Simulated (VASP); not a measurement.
Here is a VASP 6.6.1 calculation.

File INCAR:

```
SYSTEM = NaAg2
PREC = Accurate ; ENCUT = 500
EDIFF = 1E-6 ; ISMEAR = 1
SIGMA = 0.1 ; LREAL = .FALSE.
LASPH = .TRUE. ; NELM = 120
ALGO = Normal ; ISIF = 2
LWAVE = .FALSE. ; LCHARG = .FALSE.
GGA = CA ; NBANDS = 38
GGA_COMPAT = .FALSE.
```

KPOINTS

```
Automatic mesh
0
G
  6 6 6
  0 0 0
```

File POSCAR:

```
NaAg2
1.0
    0.0000000000      3.9615000000      3.9615000000
    3.9615000000      0.0000000000      3.9615000000
    3.9615000000      3.9615000000      0.0000000000
Na Ag
2 4
Direct
    0.0000000000      0.0000000000      0.0000000000
    0.2500000000      0.2500000000      0.2500000000
    0.6250000000      0.6250000000      0.6250000000
    0.1250000000      0.6250000000      0.6250000000
    0.6250000000      0.6250000000      0.1250000000
    0.6250000000      0.1250000000      0.6250000000
```

Potentials or basis: VASP PAW LDA potentials, release 64 (Na_pv, Ag).

Run with:

```bash
$ cat potpaw_LDA.64/Na_pv/POTCAR potpaw_LDA.64/Ag/POTCAR > POTCAR
$ mpirun -np 1 vasp_std > vasp.out
```

(1) Estimate the band gap on the k mesh.

(2) Predict the pressure.

## Answers

(1) zero (bands 29 and 30 overlap by 2.20 eV).

(2) -4.4 GPa.

Caveat: the cell stands under tension.

Timing: the LDA single point behind this (6 atoms in its input) took 75 s of wall time on one MPI rank of Intel Xeon 8481C. The host was shared with other jobs.
